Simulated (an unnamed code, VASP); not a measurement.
## LiBr: VASP beside the unnamed code

```
CELL_PARAMETERS angstrom
0.00000 2.63590 2.63590
2.63590 0.00000 2.63590
2.63590 2.63590 0.00000
ATOMIC_POSITIONS crystal
Br 0.50000 0.50000 0.50000
Li 0.00000 0.00000 0.00000
```

Change from the starting cell: volume scaled by 0.88.

Alike in both runs: task electric field gradients; functional r2SCAN; dispersion D3(BJ); k mesh 8 × 8 × 8; occupations fermi-dirac, width 0.05 eV; no spin polarisation.

|  | VASP | unnamed code |
| --- | --- | --- |
| version | VASP 6.6.1 | unnamed code |
| potentials or method | VASP PAW PBE potentials, release 64 (Br, Li_sv), cutoff 720 eV | all-electron PAW datasets made for the crystal |

The unnamed code gave:

```
gap on the k mesh at the Fermi level (eV) : 6.49
least direct gap on the mesh (eV)         : 6.51
pressure (GPa)                            : 3.0
```

Problem. Which values does VASP return?

Solution. gap on the k mesh at the Fermi level (eV): 6.47; least direct gap on the mesh (eV): 6.58; pressure (GPa): 2.7.

VASP's potentials were made for PBE, not for r2SCAN. The unnamed code ran all-electron here, and VASP with PAW potentials.

Run times:

- unnamed code: 2.5 s of wall time on 1 thread of an Intel Xeon Platinum 8559C (Emerald Rapids), started by `dft run input.yaml --threads 1 --pin off --max-ram 2560MiB --backend cpu --events-out ev --progress --plain --runs-dir out`.

Each time is that of a single run on a host shared with other jobs, which can slow it. A time includes anything else that the run computed. The unnamed code was a development build.
